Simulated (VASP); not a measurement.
A run of VASP 6.6.1 is set up as follows.

POSCAR

```
NiSO
1.0
    3.0482167974      0.0000000000      0.0000000000
   -1.5241083987      2.6398331828      0.0000000000
    0.0000000000      0.0000000000     28.7292417592
Ni O S
1 1 1
Direct
    0.0000000000      0.0000000000      0.3174682624
    0.3333333333      0.6666666667      0.3483859696
    0.6666666667      0.3333333333      0.2739547693
```

The input INCAR.step1:

```
SYSTEM = NiSO
  ALGO = Normal
  DIPOL = 0.5 0.5 0.313
  EDIFF = 1E-4
  ENCUT = 520
  GGA = PE
  IDIPOL = 3
  ISMEAR = 0
  LASPH = .TRUE.
  LCHARG = .FALSE.
  LDIPOL = .TRUE.
  LREAL = .FALSE.
  LWAVE = .TRUE.
  NBANDS = 18
  NELM = 100
  PREC = Accurate
  SIGMA = 0.01
```

The input INCAR.step2:

```
SYSTEM = NiSO
  ALGO = Normal
  DIPOL = 0.5 0.5 0.313
  EDIFF = 1E-7
  ENCUT = 520
  IDIPOL = 3
  ISIF = 2
  ISMEAR = 0
  ISTART = 1
  LASPH = .TRUE.
  LCHARG = .FALSE.
  LDIPOL = .TRUE.
  LMIXTAU = .TRUE.
  LREAL = .FALSE.
  LWAVE = .FALSE.
  METAGGA = R2SCAN
  NBANDS = 18
  NELM = 100
  PREC = Accurate
  SIGMA = 0.01
```

File KPOINTS:

```
k-points
0
G
  12 12 1
  0 0 0
```

Potentials or basis: VASP PAW PBE potentials, release 64 (Ni, O, S).

Run with:

```bash
$ cat potpaw_PBE.64/Ni/POTCAR potpaw_PBE.64/O/POTCAR potpaw_PBE.64/S/POTCAR > POTCAR
$ cp INCAR.step1 INCAR
$ mpirun -np 1 vasp_std > vasp.out
$ cp INCAR.step2 INCAR
$ mpirun -np 1 vasp_std > vasp.out
```

(1) Predict the band gap on the k mesh.

(2) What does it give for the largest force?

## Answers

(1) 0.52 eV (least direct gap 1.15 eV).

(2) 0.039 eV/Å.

Caveat: the PAW data sets were made with another functional, which shifts forces and pressure a little.

Cost: the r2SCAN single point behind this (3 atoms in its input) took 7.3 min on one MPI rank of Intel Xeon Platinum 8259CL (Skylake/Cascade Lake). The host was shared with other jobs, which can slow a run.
